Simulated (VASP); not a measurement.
# Br (Im-3m) in VASP: further runs, part 3 of 3

VASP 6.6.1. Earlier steps stand in the parts before.

## (4) Electric field gradients, PBE (26.17 Å³/atom)

This run uses another cell than the first one, of 26.17 Å³/atom.

Contents of INCAR:

```
SYSTEM = Br
PREC = Accurate
ENCUT = 400
EDIFF = 1E-8
ISMEAR = -1
SIGMA = 0.05
LREAL = .FALSE.
LASPH = .TRUE.
NELM = 120
ALGO = Normal
ISIF = 2
LWAVE = .FALSE.
LCHARG = .FALSE.
GGA = PE
LEFG = .TRUE.
NBANDS = 10
GGA_COMPAT = .FALSE.
```

Contents of KPOINTS:

```
regular mesh
0
G
  20 20 20
  0 0 0
```

Contents of POSCAR:

```
Br
1.0
   -1.8704300973      1.8704300973      1.8704300973
    1.8704300973     -1.8704300973      1.8704300973
    1.8704300973      1.8704300973     -1.8704300973
Br
1
Direct
    0.0000000000      0.0000000000      0.0000000000
```

Potentials or basis: VASP PAW PBE potentials, release 64 (Br).

On the command line:

```sh
$ cat potpaw_PBE.64/Br/POTCAR > POTCAR
$ mpirun -np 1 vasp_std > vasp.out
```

OUTCAR:

```text
SYSTEM = Br
   PREC = Accurate
   ENCUT = 400
   EDIFF = 1E-8
   ISMEAR = -1
   LREAL = .FALSE.
   LASPH = .TRUE.
   NELM = 120
   ISIF = 2
   GGA = PE

 ion  position               nearest neighbor table
   1  0.000  0.000  0.000-

  LATTYP: Found a body centered cubic cell.
 ALAT       =     3.7408601946

  Lattice vectors:

 A1 = (  -1.8704300973,   1.8704300973,   1.8704300973)
 A2 = (   1.8704300973,  -1.8704300973,   1.8704300973)
 A3 = (   1.8704300973,   1.8704300973,  -1.8704300973)

Analysis of symmetry for initial positions (statically):
=====================================================================
 Subroutine PRICEL returns:
 Original cell was already a primitive cell.

 Routine SETGRP: Setting up the symmetry group for a
 body centered cubic supercell.

 Subroutine GETGRP returns: Found 48 space group operations
 (whereof 48 operations were pure point group operations)
 out of a pool of 48 trial point group operations.

The static configuration has the point symmetry O_h .

Analysis of symmetry for dynamics (positions and initial velocities):
=====================================================================
 Subroutine PRICEL returns:
 Original cell was already a primitive cell.

 Routine SETGRP: Setting up the symmetry group for a
 body centered cubic supercell.

 Subroutine GETGRP returns: Found 48 space group operations
 (whereof 48 operations were pure point group operations)
 out of a pool of 48 trial point group operations.

The dynamic configuration has the point symmetry O_h .

 Subroutine INISYM returns: Found 48 space group operations
 (whereof 48 operations are pure point group operations),
 and found     1 'primitive' translations
[... 157 lines left out ...]
      8      14.4263      0.00000
      9      17.0985      0.00000
     10      17.0985      0.00000
[... 287 lines left out ...]
 k-point    24 :       0.2500    0.1000    0.0000
  band No.  band energies     occupation
      1     -12.7542      2.00000
      2      -1.2949      2.00000
      3       1.1996      1.99996
      4       2.1039      0.00150
      5      10.7146      0.00000
      6      12.2317      0.00000
      7      14.4789      0.00000
      8      16.6626      0.00000
      9      18.3457      0.00000
     10      19.5972      0.00000

 [... further k-points ...]

------------------------ aborting loop because EDIFF is reached ----------------------------------------

  FORCE on cell =-STRESS in cart. coord.  units (eV):
  Direction    XX          YY          ZZ          XY          YZ          ZX
  --------------------------------------------------------------------------------------
  -------------------------------------------------------------------------------------
  Total        0.0956787      0.0956787      0.0956787      0.0000000     -0.0000000      0.0000000
  in kB        5.8565457      5.8565457      5.8565457      0.0000000     -0.0000000      0.0000000
  external PRESSURE =       5.8565457 kB  Pullay stress =       0.0000000 kB

 VOLUME and BASIS-vectors are now :
 -----------------------------------------------------------------------------
  energy-cutoff  :      400.00
  volume of cell :       26.17
      direct lattice vectors                 reciprocal lattice vectors
    -1.870430097  1.870430097  1.870430097     0.000000000  0.267318196  0.267318196
     1.870430097 -1.870430097  1.870430097     0.267318196  0.000000000  0.267318196
     1.870430097  1.870430097 -1.870430097     0.267318196  0.267318196  0.000000000

 POSITION                                       TOTAL-FORCE (eV/Angst)
 -----------------------------------------------------------------------------------
      0.00000      0.00000      0.00000        -0.000000      0.000000      0.000000
 -----------------------------------------------------------------------------------
    total drift:                                0.000000      0.000000     -0.000000

  FREE ENERGIE OF THE ION-ELECTRON SYSTEM (eV)
  ---------------------------------------------------
  free  energy   TOTEN  =        -1.0168616219 eV

  energy  without entropy=       -0.9997472730  energy(sigma->0) =       -1.00830445

 Electric field gradients (V/A^2)
---------------------------------------------------------------------
 ion       V_xx      V_yy      V_zz      V_xy      V_xz      V_yz
---------------------------------------------------------------------
   1      -0.000    -0.000    -0.000    -0.001    -0.001    -0.001
---------------------------------------------------------------------

 Electric field gradients after diagonalization (V/A^2)
 (convention: |V_zz| > |V_xx| > |V_yy|)
----------------------------------------------------------------------
 ion       V_xx      V_yy      V_zz     asymmetry (V_yy - V_xx)/ V_zz
----------------------------------------------------------------------
   1       0.001     0.001    -0.001       0.000
----------------------------------------------------------------------

           NMR quadrupolar parameters

 Cq : quadrupolar parameter    Cq=e*Q*V_zz/h
 eta: asymmetry parameters     (V_yy - V_xx)/ V_zz
 Q  : nuclear electric quadrupole moment in mb (millibarn)
----------------------------------------------------------------------
 ion       Cq(MHz)       eta       Q (mb)
----------------------------------------------------------------------
   1      -0.000       0.000       1.000
----------------------------------------------------------------------
```

stdout:

```text
POSCAR found type information on POSCAR Br
 POSCAR found :  1 types and       1 ions
 scaLAPACK will be used
 LDA part: xc-table for (Slater+PW92), standard interpolation
 POSCAR, INCAR and KPOINTS ok, starting setup
 FFT: planning ... GRIDC
 FFT: planning ... GRID_SOFT
 FFT: planning ... GRID
 WAVECAR not read
 entering main loop
ion   1
```

It took 21 s on 1 thread of Intel Xeon 8481C, shared host; peak memory 0.17 GiB.

Results:

```
Free energy                             : -1.0169 eV
Pressure                                : 0.6 GPa
Band gap on the k mesh                  : zero (an odd number of electrons rules out a gap without spin polarisation)
Largest electric field gradient by atom : under 0.05 V/Å² on every atom
```

Caveat: an odd number of electrons without spin polarisation forces a metal; a magnetic or distorted state may lie lower.

## (5) Electric field gradients, PBE (27.78 Å³/atom)

This run uses another cell than the first one, of 27.78 Å³/atom.

Contents of INCAR:

```
PREC = Accurate
ENCUT = 400
EDIFF = 1E-8
ISMEAR = -1
SIGMA = 0.05
LREAL = False
LASPH = True
NELM = 120
ALGO = Normal
ISIF = 2
LWAVE = False
LCHARG = False
GGA = PE
LEFG = True
NBANDS = 10
GGA_COMPAT = False
```

Contents of KPOINTS:

```
Automatic mesh
0
Gamma
  20 20 20
```

Contents of POSCAR:

```
Br
1.0
   -1.9078485810      1.9078485810      1.9078485810
    1.9078485810     -1.9078485810      1.9078485810
    1.9078485810      1.9078485810     -1.9078485810
Br
1
Direct
    0.0000000000      0.0000000000      0.0000000000
```

Potentials or basis: VASP PAW PBE potentials, release 64 (Br).

On the command line:

```sh
$ cat potpaw_PBE.64/Br/POTCAR > POTCAR
$ mpirun -np 1 vasp_std > vasp.out
```

OUTCAR:

```text
PREC = Accurate
   ENCUT = 400
   EDIFF = 1E-8
   ISMEAR = -1
   LREAL = False
   LASPH = True
   NELM = 120
   ISIF = 2
   GGA = PE

 ion  position               nearest neighbor table
   1  0.000  0.000  0.000-

  LATTYP: Found a body centered cubic cell.
 ALAT       =     3.8156971620

  Lattice vectors:

 A1 = (  -1.9078485810,   1.9078485810,   1.9078485810)
 A2 = (   1.9078485810,  -1.9078485810,   1.9078485810)
 A3 = (   1.9078485810,   1.9078485810,  -1.9078485810)

Analysis of symmetry for initial positions (statically):
=====================================================================
 Subroutine PRICEL returns:
 Original cell was already a primitive cell.

 Routine SETGRP: Setting up the symmetry group for a
 body centered cubic supercell.

 Subroutine GETGRP returns: Found 48 space group operations
[... 492 lines left out ...]
  external PRESSURE =     -10.1472724 kB  Pullay stress =       0.0000000 kB

 VOLUME and BASIS-vectors are now :
 -----------------------------------------------------------------------------
  energy-cutoff  :      400.00
  volume of cell :       27.78
      direct lattice vectors                 reciprocal lattice vectors
    -1.907848581  1.907848581  1.907848581     0.000000000  0.262075306  0.262075306
     1.907848581 -1.907848581  1.907848581     0.262075306  0.000000000  0.262075306
     1.907848581  1.907848581 -1.907848581     0.262075306  0.262075306  0.000000000

 POSITION                                       TOTAL-FORCE (eV/Angst)
 -----------------------------------------------------------------------------------
      0.00000      0.00000      0.00000         0.000000     -0.000000      0.000000
 -----------------------------------------------------------------------------------
    total drift:                                0.000000      0.000000     -0.000000

  FREE ENERGIE OF THE ION-ELECTRON SYSTEM (eV)
  ---------------------------------------------------
  free  energy   TOTEN  =        -1.0148263152 eV

  energy  without entropy=       -0.9961268098  energy(sigma->0) =       -1.00547656

 Electric field gradients (V/A^2)
---------------------------------------------------------------------
 ion       V_xx      V_yy      V_zz      V_xy      V_xz      V_yz
---------------------------------------------------------------------
   1       0.000     0.000     0.000     0.000     0.000     0.000
---------------------------------------------------------------------

 Electric field gradients after diagonalization (V/A^2)
 (convention: |V_zz| > |V_xx| > |V_yy|)
----------------------------------------------------------------------
 ion       V_xx      V_yy      V_zz     asymmetry (V_yy - V_xx)/ V_zz
----------------------------------------------------------------------
   1      -0.000    -0.000     0.000       0.000
----------------------------------------------------------------------

           NMR quadrupolar parameters

 Cq : quadrupolar parameter    Cq=e*Q*V_zz/h
 eta: asymmetry parameters     (V_yy - V_xx)/ V_zz
 Q  : nuclear electric quadrupole moment in mb (millibarn)
----------------------------------------------------------------------
 ion       Cq(MHz)       eta       Q (mb)
----------------------------------------------------------------------
   1       0.000       0.000       1.000
----------------------------------------------------------------------
```

It took 25 s on 1 thread of Intel Xeon 8481C, shared host; peak memory 0.17 GiB.

Results:

| Quantity | Value |
| --- | --- |
| Free energy | -1.0148 eV |
| Pressure | -1.0 GPa |
| Band gap on the k mesh | zero (an odd number of electrons rules out a gap without spin polarisation) |
| Largest electric field gradient by atom | under 0.05 V/Å² on every atom |

Caveat: an odd number of electrons without spin polarisation forces a metal; a magnetic or distorted state may lie lower.

## (6) The runs side by side

```tsv
level	cell	k mesh	gap on the mesh (eV)	pressure (GPa)
PBE+D3(BJ)	a = 3.262 Å, angles 109.5°, 1 atom	20 × 20 × 20, shifted	none	-1.7
PBE	a = 3.283 Å, angles 109.5°, 1 atom	20 × 20 × 20	none	-0.6
PBE	a = 3.240 Å, angles 109.5°, 1 atom	20 × 20 × 20	none	0.6
PBE	a = 3.304 Å, angles 109.5°, 1 atom	20 × 20 × 20	none	-1.0
```

Alike in all rows: task electric field gradients; potentials or basis VASP PAW PBE potentials, release 64 (Br); no spin polarisation; cutoff (eV) 400; smearing fermi-dirac 0.05 eV.

Caveats: an odd number of electrons without spin polarisation forces a metal; a magnetic or distorted state may lie lower; three body term missing (at least some runs).

Total energies depend on the potentials used, so only differences within one code and one set of settings carry meaning.
